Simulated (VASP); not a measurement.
# InSe in VASP: single point with PBEsol+D4

Aim: the single point of InSe with PBEsol+D4.

Everything below comes from runs of VASP 6.6.1. Logs are shortened: lines on timing, memory, paths and dates and some standing lists are left out, and cuts for length are marked.

## 1. The cell of the first run

The cell holds a sheet with vacuum, 4 atoms: a = 3.966 Å, b = 3.966 Å, c = 34.520 Å, α = 90.00°, β = 90.00°, γ = 120.00°.

## 2. Single point, PBEsol+D4

The input, INCAR:

```
PREC     = Accurate       # precision mode
ENCUT    = 400            # plane-wave cutoff, eV
EDIFF    = 1E-6           # SCF threshold, eV
ISMEAR   = 0              # smearing method
SIGMA    = 0.03           # smearing width, eV
LREAL    = False          # projectors in reciprocal space
LASPH    = True           # aspherical terms in the spheres
NELM     = 120            # most SCF steps
ALGO     = Normal         # electronic algorithm
ISIF     = 2              # what is computed and relaxed
LWAVE    = False          # write WAVECAR
LCHARG   = True           # write CHGCAR
LDIPOL   = True         
IDIPOL   = 3            
DIPOL    = 0.5 0.5 0.280
GGA      = PS             # functional
IVDW     = 13             # dispersion correction
LELF     = True           # ELF
LVHAR    = True         
LVACPOTAV= True         
NBANDS   = 27             # bands
GGA_COMPAT= False        
NELMDL   = -8
```

The input, KPOINTS:

```
Automatic mesh
0
Gamma
  12 12 1
```

The input, POSCAR:

```
InSe
1.0
    3.9664110959      0.0000000000      0.0000000000
   -1.9832055480      3.4350127709      0.0000000000
    0.0000000000      0.0000000000     34.5200000026
Se In
2 2
Direct
    0.6666666667      0.3333333333      0.2029569541
    0.6666666667      0.3333333333      0.3578773448
    0.3333333333      0.6666666667      0.2404390490
    0.3333333333      0.6666666667      0.3203952499
```

Potentials or basis: VASP PAW PBE potentials, release 64 (Se, In_d).

On the command line:

```bash
cat potpaw_PBE.64/Se/POTCAR potpaw_PBE.64/In_d/POTCAR > POTCAR
mpirun -np 1 vasp_std > vasp.out
```

OUTCAR:

```text
PREC = Accurate
   ENCUT = 400
   EDIFF = 1E-6
   ISMEAR = 0
   LREAL = False
   LASPH = True
   NELM = 120
   ISIF = 2
   GGA = PS
   IVDW = 13
   NELMDL = -8

 ion  position               nearest neighbor table
   1  0.667  0.333  0.203-   3 2.63   3 2.63   3 2.63
   2  0.667  0.333  0.358-   4 2.63   4 2.63   4 2.63
   3  0.333  0.667  0.240-   1 2.63   1 2.63   1 2.63   4 2.76
   4  0.333  0.667  0.320-   2 2.63   2 2.63   2 2.63   3 2.76

  LATTYP: Found a hexagonal cell.
 ALAT       =     3.9664110959
 C/A-ratio  =     8.7030817452

  Lattice vectors:

 A1 = (   3.9664110959,   0.0000000000,   0.0000000000)
 A2 = (  -1.9832055480,   3.4350127709,   0.0000000000)
 A3 = (   0.0000000000,   0.0000000000,  34.5200000026)

Analysis of symmetry for initial positions (statically):
=====================================================================
 Subroutine PRICEL returns:
 Original cell was already a primitive cell.

 Routine SETGRP: Setting up the symmetry group for a
 hexagonal supercell.

 Subroutine GETGRP returns: Found 12 space group operations
 (whereof  6 operations were pure point group operations)
 out of a pool of 24 trial point group operations.

The static configuration has the point symmetry C_3v.
 The point group associated with its full space group is D_3h.

Analysis of symmetry for dynamics (positions and initial velocities):
=====================================================================
 Subroutine PRICEL returns:
 Original cell was already a primitive cell.

 Routine SETGRP: Setting up the symmetry group for a
 hexagonal supercell.

 Subroutine GETGRP returns: Found 12 space group operations
 (whereof  6 operations were pure point group operations)
 out of a pool of 24 trial point group operations.

The dynamic configuration has the point symmetry C_3v.
 The point group associated with its full space group is D_3h.

 Subroutine INISYM returns: Found 12 space group operations
 (whereof  6 operations are pure point group operations),
 and found     1 'primitive' translations

----------------------------------------------------------------------------------------

                                     Primitive cell

  volume of cell :     470.3237

  direct lattice vectors                    reciprocal lattice vectors
     3.966411096  0.000000000  0.000000000     0.252117084  0.145559866  0.000000000
    -1.983205548  3.435012771  0.000000000     0.000000000  0.291119733  0.000000000
     0.000000000  0.000000000 34.520000003     0.000000000  0.000000000  0.028968714

  length of vectors
     3.966411096  3.966411096 34.520000003     0.291119733  0.291119733  0.028968714

  position of ions in fractional coordinates (direct lattice)
     0.666666667  0.333333333  0.202956954
     0.666666667  0.333333333  0.357877345
     0.333333333  0.666666667  0.240439049
     0.333333333  0.666666667  0.320395250

  ion indices of the primitive-cell ions
   primitive index   ion index
                 1           1
                 2           2
                 3           3
                 4           4

----------------------------------------------------------------------------------------

 KPOINTS: Automatic mesh

Automatic generation of k-mesh.
 Grid dimensions read from file:
 generate k-points for:   12   12    1

 Generating k-lattice:

  Cartesian coordinates                     Fractional coordinates (reciprocal lattice)
     0.021009757  0.012129989  0.000000000     0.083333333  0.000000000  0.000000000
     0.000000000  0.024259978  0.000000000     0.000000000  0.083333333  0.000000000
     0.000000000  0.000000000  0.028968714     0.000000000  0.000000000  1.000000000

  Length of vectors
     0.024259978  0.024259978  0.028968714

  Shift w.r.t. Gamma in fractional coordinates (k-lattice)
     0.000000000  0.000000000  0.000000000

 Subroutine IBZKPT returns following result:
 ===========================================

 Found     19 irreducible k-points:

 Following reciprocal coordinates:
            Coordinates               Weight
  0.000000  0.000000  0.000000      1.000000
  0.083333  0.000000  0.000000      6.000000
  0.166667 -0.000000  0.000000      6.000000
  0.250000 -0.000000  0.000000      6.000000
  0.333333  0.000000  0.000000      6.000000
  0.416667  0.000000  0.000000      6.000000
[... 11 lines left out ...]
  0.333333  0.250000  0.000000     12.000000
  0.333333  0.333333  0.000000      2.000000
   k-points           NKPTS =     19   k-points in BZ     NKDIM =     19   number of bands    NBANDS=     27
   number of dos      NEDOS =    301   number of ions     NIONS =      4
   total plane-waves  NPLWV = 188160
   dimension x,y,z NGX =    28 NGY =   28 NGZ =  240
   dimension x,y,z NGXF=    56 NGYF=   56 NGZF=  480
   ions per type =               2   2
   NGX,Y,Z   is equivalent  to a cutoff of  11.74, 11.74, 11.56 a.u.
   NGXF,Y,Z  is equivalent  to a cutoff of  23.47, 23.47, 23.12 a.u.
 SYSTEM =  unknown system
   PREC   = accura    normal or accurate (medium, high low for compatibility)
   ISTART =      0    job   : 0-new  1-cont  2-samecut
   ICHARG =      2    charge: 1-file 2-atom 10-const
   ISPIN  =      1    spin polarized calculation?
   LNONCOLLINEAR =      F non collinear calculations
   LSORBIT =      F    spin-orbit coupling
   LASPH  =      T    aspherical Exc in radial PAW
   ENCUT  =  400.0 eV  29.40 Ry    5.42 a.u.   6.47  6.47 56.29*2*pi/ulx,y,z
   NELM   =    120;   NELMIN=  2; NELMDL= -8     # of ELM steps
   EDIFF  = 0.1E-05   stopping-criterion for ELM
   LREAL  =      F    real-space projection
[... 7 lines left out ...]
   TEBEG  =    0.0;   TEEND  =   0.0 temperature during run
   PSTRESS=    0.0 pullay stress
   NELECT =      38.0000    total number of electrons
   NUPDOWN=      -1.0000    fix difference up-down
   EMIN   =  10.00;   EMAX   =-10.00  energy-range for DOS
   EFERMI =   0.00;   METHOD = LEGACY
   ISMEAR =     0;   SIGMA  =   0.03  broadening in eV -4-tet -1-fermi 0-gaus
   EFERMI_NEDOS =   21; number of points for ismear=-14 and -15
   IALGO  =     38    algorithm
   IMIX   =      4    mixing-type and parameters
     AMIX     =   0.40;   BMIX     =  1.00
     AMIX_MAG =   1.60;   BMIX_MAG =  1.00
  volume/ion in A,a.u.               =     117.58       793.48
  Fermi-wavevector in a.u.,A,eV,Ry     =   0.707735  1.337424  6.814998  0.500888
  Thomas-Fermi vector in A             =   1.793862
   LORBIT       =      0    0 simple, 1 ext, 2 COOP (PROOUT), +10 PAW based schemes
   GGA     = PS    functional components
   LHFCALC =     F    Hartree Fock is set to
   AEXX    =    0.0000 exact exchange contribution
   IVDW    =    13    specifies the selected vdW correction
   LEPSILON=     F    determine dielectric tensor
   LRPA    =     F    only Hartree local field effects (RPA)
 non-spin polarized calculation
 Gauss-broadening in eV      SIGMA  =   0.03
  energy-cutoff  :      400.00
  volume of cell :      470.32
 maximum number of plane-waves:      8657
 NGX is ok and might be reduce to    28

 dipolmoment           0.000000      0.000000     -0.000005 electrons x Angstroem

 number of electron      38.0000006 magnetization

 dipolmoment           0.000000      0.000000      0.000005 electrons x Angstroem

 Free energy of the ion-electron system (eV)
  ---------------------------------------------------
  ext. energy  EPLUGINS =         0.00000000
  ---------------------------------------------------
  free energy    TOTEN  =       -15.55359012 eV

  energy without entropy =      -15.55359012  energy(sigma->0) =      -15.55359012

 E-fermi :  -3.5678     XC(G=0):  -2.5266

 val. band max:       -3.7546947941   @ k =   0.1667  -0.0000   0.0000
 cond. band min:      -1.9921251574   @ k =   0.0000   0.0000   0.0000
 fundamental gap:      1.7625696367
 Fermi energy:        -3.5677722981

 k-point     1 :       0.0000    0.0000    0.0000
  band No.  band energies     occupation
      1     -17.7020      2.00000
      2     -17.4969      2.00000
      3     -17.4969      2.00000
      4     -17.4036      2.00000
      5     -17.4036      2.00000
      6     -17.3943      2.00000
[... 19 lines left out ...]
     26       2.3359      0.00000
     27       2.4865      0.00000

 k-point     2 :       0.0833    0.0000    0.0000
  band No.  band energies     occupation
      1     -17.7019      2.00000
      2     -17.5280      2.00000
      3     -17.4956      2.00000
      4     -17.4414      2.00000
      5     -17.3980      2.00000
      6     -17.3966      2.00000
[... 19 lines left out ...]
     26       2.4047      0.00000
     27       2.4246      0.00000

 k-point     3 :       0.1667   -0.0000    0.0000
  band No.  band energies     occupation
      1     -17.7075      2.00000
      2     -17.5924      2.00000
      3     -17.5239      2.00000
      4     -17.4934      2.00000
      5     -17.4027      2.00000
      6     -17.3827      2.00000
[... 19 lines left out ...]
     26       2.3537      0.00000
     27       2.6774      0.00000

 k-point     4 :       0.2500   -0.0000    0.0000
  band No.  band energies     occupation
      1     -17.7409      2.00000
      2     -17.6334      2.00000
      3     -17.6097      2.00000
      4     -17.4926      2.00000
      5     -17.4110      2.00000
      6     -17.3619      2.00000
[... 19 lines left out ...]
     26       2.6189      0.00000
     27       3.1014      0.00000
[... 366 lines left out ...]
      4     -17.5125      2.00000
      5     -17.4049      2.00000
      6     -17.3434      2.00000
[... 19 lines left out ...]
     26       3.8337      0.00000
     27       3.9868      0.00000

 k-point    18 :       0.3333    0.2500    0.0000
  band No.  band energies     occupation
      1     -17.8448      2.00000
      2     -17.7417      2.00000
      3     -17.6353      2.00000
      4     -17.5181      2.00000
      5     -17.4005      2.00000
      6     -17.3443      2.00000
[... 19 lines left out ...]
     26       4.1533      0.00000
     27       4.1857      0.00000

 k-point    19 :       0.3333    0.3333    0.0000
  band No.  band energies     occupation
      1     -17.8476      2.00000
      2     -17.7461      2.00000
      3     -17.6346      2.00000
      4     -17.5221      2.00000
      5     -17.3939      2.00000
      6     -17.3504      2.00000
[... 19 lines left out ...]
     26       4.0506      0.00000
     27       4.3856      0.00000

------------------------ aborting loop because EDIFF is reached ----------------------------------------

  DFT-D4 for vdW energy calculation

  Edisp (eV):   -0.54367

  FORCE on cell =-STRESS in cart. coord.  units (eV):
  Direction    XX          YY          ZZ          XY          YZ          ZX
  --------------------------------------------------------------------------------------
  -------------------------------------------------------------------------------------
  Total       0.02466     0.02466     0.00876    -0.00000     0.00000     0.00000
  in kB       0.08400     0.08400     0.02985    -0.00000     0.00000     0.00000
  external pressure =        0.07 kB  Pullay stress =        0.00 kB

 VOLUME and BASIS-vectors are now :
 -----------------------------------------------------------------------------
  energy-cutoff  :      400.00
  volume of cell :      470.32
      direct lattice vectors                 reciprocal lattice vectors
     3.966411096  0.000000000  0.000000000     0.252117084  0.145559866  0.000000000
    -1.983205548  3.435012771  0.000000000     0.000000000  0.291119733  0.000000000
     0.000000000  0.000000000 34.520000003     0.000000000  0.000000000  0.028968714

 POSITION                                       TOTAL-FORCE (eV/Angst)
 -----------------------------------------------------------------------------------
      1.98321      1.14500      7.00607        -0.000000     -0.000000     -0.019594
      1.98321      1.14500     12.35393        -0.000000     -0.000000      0.019594
     -0.00000      2.29001      8.29996        -0.000000      0.000000      0.019233
     -0.00000      2.29001     11.06004         0.000000      0.000000     -0.019233
 -----------------------------------------------------------------------------------
    total drift:                                0.000001     -0.000000     -0.000006

  FREE ENERGIE OF THE ION-ELECTRON SYSTEM (eV)
  ---------------------------------------------------
  free  energy   TOTEN  =       -16.0972604567 eV

  energy  without entropy=      -16.0972604567  energy(sigma->0) =      -16.09726046

 vacuum level on the upper side and lower side of the slab         2.282         2.282
```

Wall time 8.7 min (1 thread of Intel Xeon 8481C, shared host); peak memory 0.52 GiB.

Results:

* Free energy: -16.0973 eV
* Largest force: 0.020 eV/Å
* Band gap on the k mesh: 1.76 eV (least direct gap 1.84 eV)
* Dispersion energy per atom: -0.136 eV

Forces in eV/Å, atoms in the order of the input:
```
Se   0.000  0.000 -0.020
Se   0.000  0.000  0.020
In   0.000  0.000  0.019
In   0.000  0.000 -0.019
```

Levels at points of the mesh, in eV from the valence-band top:
```
           k point  band 17  band 18  band 19  band 20  band 21  band 22
(0.00, 0.00, 0.00)    -0.29    -0.29    -0.08     1.76     2.93     5.21
(0.50, 0.00, 0.00)    -1.49    -1.30    -0.96     2.32     2.43     4.19
```

Caveat: the PAW data sets were made with another functional, which shifts forces and pressure a little; spin-orbit coupling is left out, which moves the levels of the heavy elements.
